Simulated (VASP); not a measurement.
Wanted: the native input for a VASP 6.6.1 run.

* Task: single point
* Functional: PBE
* Potentials or basis: VASP PAW PBE potentials, release 64 (As, Al)
* Cutoff: 500 eV
* k mesh: 8 × 8 × 8
* Occupations: gaussian, width 0.014 eV
* Spin: no spin polarisation
* Dipole correction: no
* Further INCAR settings: ALGO = Normal; EDIFF = 1e-06; NBANDS = 11

The structure of AlAs lies in POSCAR:

```
AlAs
1.0
    0.0000000000      2.8304000000      2.8304000000
    2.8304000000      0.0000000000      2.8304000000
    2.8304000000      2.8304000000      0.0000000000
As Al
1 1
Direct
    0.7500000000      0.7500000000      0.7500000000
    0.0000000000      0.0000000000      0.0000000000
```

The input as run:

INCAR

```
  PREC = Accurate
  ENCUT = 500
  EDIFF = 1E-6
  ISMEAR = 0
  SIGMA = 0.014
  LREAL = F
  LASPH = T
  NELM = 120
  ALGO = Normal
  ISIF = 2
  LWAVE = F
  LCHARG = F
  GGA = PE
  NBANDS = 11
  GGA_COMPAT = F
```

KPOINTS

```
regular mesh
0
Gamma
  8 8 8
```

Potentials or basis: VASP PAW PBE potentials, release 64 (As, Al).

Run with:

```sh
$ cat potpaw_PBE.64/As/POTCAR potpaw_PBE.64/Al/POTCAR > POTCAR
$ mpirun -np 1 vasp_std > vasp.out
```

It gave:

```yaml
Pressure: 2.8 GPa
Band_gap_on_the_k_mesh: 1.43 eV (least direct gap 2.06 eV)
```

Wall time 11 s on 1 thread of Intel(R) Xeon(R) Platinum 8488C (Sapphire Rapids), with other jobs on the host, peak memory 0.16 GiB.
